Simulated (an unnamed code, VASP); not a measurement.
## Si: VASP beside the unnamed code

The input POSCAR:

```
Si
1.0
   -0.0755118157      2.7282706468      2.7282706468
    2.7282706468     -0.0755118157      2.7282706468
    2.7282706468      2.7282706468     -0.0755118157
Si
2
Direct
   -0.0016041212     -0.0016041212     -0.0016041212
    0.2516041212      0.2516041212      0.2516041212
```

File INCAR.step1:

```
ALGO = Normal
EDIFF = 1E-4
ENCUT = 520
GGA = PE
ISMEAR = 0
LASPH = T
LCHARG = F
LREAL = F
LWAVE = T
NBANDS = 11
NELM = 80
PREC = Accurate
SIGMA = 0.01
```

Contents of INCAR.step2:

```
ALGO = Normal
EDIFF = 1E-7
ENCUT = 520
ISIF = 2
ISMEAR = 0
ISTART = 1
LASPH = T
LCHARG = F
LMIXTAU = T
LREAL = F
LWAVE = F
METAGGA = R2SCAN
NBANDS = 11
NELM = 80
PREC = Accurate
SIGMA = 0.01
```

The input KPOINTS:

```
k-points
0
Gamma
  8 8 8
```

Input for the unnamed code:

```yaml
crystal:
  lattice:
    - [-0.0755118157, 2.7282706468, 2.7282706468]
    - [2.7282706468, -0.0755118157, 2.7282706468]
    - [2.7282706468, 2.7282706468, -0.0755118157]
  atoms:
    - { symbol: Si, position: [-0.0016041212, -0.0016041212, -0.0016041212] }
    - { symbol: Si, position: [0.2516041212, 0.2516041212, 0.2516041212] }
kpoints:
  mp_grid: { grid: [8, 8, 8] }
  band_path:
    path:
      - [0.0, 0.0, 0.0]
      - [0.5, 0.0, 0.5]
      - [0.625, 0.25, 0.625]
      - [0.375, 0.375, 0.75]
      - [0.5, 0.5, 0.5]
      - [0.5, 0.25, 0.75]
      - [-0.002604, 0.440104, 0.440104]
    npoints: 1
hamiltonian:
  xc: r2scan
scf:
  occupations: { method: fixed }
  n_extra_bands: 4
output:
  forces: true
  stress: true
  eigenvalues: true
  write_density: true
  write_potential: true
  elf: true
  volumetric_format: npy
```

Change from the starting cell: epitaxial_111 strain +3.0%.

Alike in both runs: task single point; functional r2SCAN; k mesh 8 × 8 × 8; no spin polarisation.

```csv
,VASP,unnamed code
version,VASP 6.6.1,unnamed code
potentials or method,"VASP PAW PBE potentials, release 64 (Si)","plane waves, PAW"
plane-wave cutoff (eV),520,500
occupations,"gaussian, width 0.01 eV",fixed
valence electrons in the cell,8,8
```

The unnamed code gave:

| Item | Value |
| --- | --- |
| gap on the k mesh at the Fermi level (eV) | 0.60 |
| pressure (GPa) | -4.1 |
| traceless stress, the component that is largest in VASP (GPa) | 2.08 |

Problem. Estimate VASP's values.

Solution. gap on the k mesh at the Fermi level (eV): 0.61; pressure (GPa): -4.3; traceless stress, the component that is largest in VASP (GPa): 2.10.

VASP's potentials were made for PBE, not for r2SCAN.

Time and hardware:

|  | VASP | unnamed code |
| --- | --- | --- |
| wall time | not given | 1.8 s |
| run on | 1 core | 2 threads |
| processor | Intel Xeon Platinum 8124M (Skylake/Cascade Lake) | AMD EPYC 7R13 (Zen 3) |
| launch command | `mpirun -np 1 vasp_std > vasp.out` | `dft run input.yaml --threads 2 --pin off --max-ram 20275MiB --backend cpu --events-out ev --progress --plain --runs-dir out` |

Each run was timed once on a host shared with other jobs, which can slow it. A run may also have computed things that aren't shown. The unnamed code was a development build. These times show the scale of the cost.
